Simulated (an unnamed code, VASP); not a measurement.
Given: the input of a run of the unnamed code on MnO2.

File input.yaml:

```yaml
crystal:
  lattice:
    - [2.904158, 0.0, 0.0]
    - [0.0, 3.84481, 0.0]
    - [0.0, 0.0, 6.164264]
  atoms:
    - { symbol: Mn, position: [0.5, 0.5, 0.3433015], spin: 2.09, spin_axis: [-0.125, 0.911, 1.877] }
    - { symbol: Mn, position: [0.0, 0.0, 0.6566985], spin: 4.04, spin_axis: [-3.956, 0.804, 0.159] }
    - { symbol: O, position: [0.5, 0.0, 0.8375675] }
    - { symbol: O, position: [0.0, 0.5, 0.1624325] }
    - { symbol: O, position: [0.5, 0.0, 0.4217995] }
    - { symbol: O, position: [0.0, 0.5, 0.5782005] }
hamiltonian:
  xc: pbesol
  pseudopotentials: { kind: paw }
magnetization:
  noncollinear: true
  spin_orbit: false
kpoints:
  mp_grid: { grid: [7, 5, 3] }
scf:
  occupations: { method: fermi_dirac, width: 0.05 }
output:
  forces: true
  stress: true
  eigenvalues: true
```

Potentials or basis: unnamed-code PAW.

The run is started by

```sh
$ dft run input.yaml --threads 2 --pin off --max-ram 5632MiB --backend cpu --events-out ev --progress --plain --runs-dir out
```

**Question.** Translate it to VASP 6.6.1. Potentials there: VASP PAW PBE potentials, release 64 (Mn_pv, O).

**Answer.** As run (the cutoff follows the program's own potentials):

Contents of INCAR:

```
PREC = Accurate ; ENCUT = 520
EDIFF = 1E-6 ; ISMEAR = -1
SIGMA = 0.05 ; LREAL = False
LASPH = True ; NELM = 150
ALGO = Normal ; ISIF = 2
LWAVE = False ; LCHARG = True
LNONCOLLINEAR = True ; MAGMOM = -0.125 0.911 1.877 -3.956 0.804 0.159 0 0 0 0 0 0 0 0 0 0 0 0
LORBIT = 11 ; LMAXMIX = 4
GGA = PS ; LVHAR = True
NBANDS = 66
```

KPOINTS

```
Automatic mesh
0
Gamma
  7 5 3
```

File POSCAR:

```
MnO2
1.0
    2.9041580000      0.0000000000      0.0000000000
    0.0000000000      3.8448100000      0.0000000000
    0.0000000000      0.0000000000      6.1642640000
Mn O
2 4
Direct
    0.5000000000      0.5000000000      0.3433015000
    0.0000000000      0.0000000000      0.6566985000
    0.5000000000      0.0000000000      0.8375675000
    0.0000000000      0.5000000000      0.1624325000
    0.5000000000      0.0000000000      0.4217995000
    0.0000000000      0.5000000000      0.5782005000
```

Potentials or basis: VASP PAW PBE potentials, release 64 (Mn_pv, O).

Launch:

```sh
$ cat potpaw_PBE.64/Mn_pv/POTCAR potpaw_PBE.64/O/POTCAR > POTCAR
$ mpirun -np 1 vasp_ncl > vasp.out
```

Both were run:

|  | VASP | unnamed code | unnamed code less VASP |
| --- | --- | --- | --- |
| gap on the k mesh at the Fermi level (eV) | none | none | - |
| pressure (GPa) | -12.7 | -13.4 | -0.74 |
| traceless stress, the component that is largest in VASP (GPa) | -4.92 | -5.34 | -0.423 |
| rms of the force components (eV/Å) | 0.378 | 0.420 | +0.0420 |
| net moment per atom (μB) | 0.94 | 1.00 | +0.055 |
| size of the moment on the site where the two differ most (μB) | 0.11 | 0.50 | +0.396 |

VASP's potentials were made for PBE, not for PBEsol. Site moments also hang on the region over which each program counts them. Atom by atom the forces differ by 0.043 eV/Å (rms over components). A gap of «none» marks a metal or a gap that the smearing closes. VASP's potentials hold 50 valence electrons a cell and the unnamed code's 54, so a difference there can come from the potentials and not from the codes.

Cost of the runs:

- unnamed code: 102 s of wall time on 2 threads of an Arm Neoverse V2, started by `dft run input.yaml --threads 2 --pin off --max-ram 5632MiB --backend cpu --events-out ev --progress --plain --runs-dir out`.

Each time is that of a single run on a host shared with other jobs, which can slow it. A time includes anything else that the run computed. The unnamed code was a development build.
